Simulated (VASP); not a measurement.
Wanted: the native input for a VASP 6.6.1 run.

```
Task                   : single point
Functional             : PBE
Potentials or basis    : VASP PAW PBE potentials, release 64 (Pb_d, Te)
Cutoff                 : 500 eV
k mesh                 : 6 × 6 × 4
Occupations            : gaussian, width 0.02 eV
Spin                   : no spin polarisation
Dipole correction      : no
Further INCAR settings : ALGO = Normal; EDIFF = 1e-06; NBANDS = 28
```

The structure of TePb lies in POSCAR:

```
TePb
1.0
    4.6456710732      0.0000000000      0.0000000000
    0.0000000000      4.6456710732      0.0000000000
    0.0000000000      0.0000000000      6.5834751373
Pb Te
2 2
Direct
    0.0000000000      0.0000000000      0.0000000000
    0.5000000000      0.5000000000      0.5000000000
    0.5000000000      0.5000000000      0.0000000000
    0.0000000000      0.0000000000      0.5000000000
```

These files were run (other wordings do the same):

INCAR

```
  ALGO = Normal
  EDIFF = 1E-6
  ENCUT = 500
  GGA = PE
  GGA_COMPAT = False
  ISIF = 2
  ISMEAR = 0
  LASPH = True
  LCHARG = True
  LELF = True
  LREAL = False
  LVHAR = True
  LWAVE = False
  NBANDS = 28
  NELM = 120
  PREC = Accurate
  SIGMA = 0.02
```

KPOINTS

```
k-points
0
Gamma
  6 6 4
```

Potentials or basis: VASP PAW PBE potentials, release 64 (Pb_d, Te).

Run with:

```console
$ cat potpaw_PBE.64/Pb_d/POTCAR potpaw_PBE.64/Te/POTCAR > POTCAR
$ mpirun -np 1 vasp_std > vasp.out
```

Results of the run:

```
Pressure               : -0.2 GPa
Band gap on the k mesh : 0.84 eV
```

Caveat: spin-orbit coupling is left out, which moves the levels of the heavy elements.

Wall time 120 s on 1 thread of Intel Xeon 8481C (shared host), peak memory 0.29 GiB.
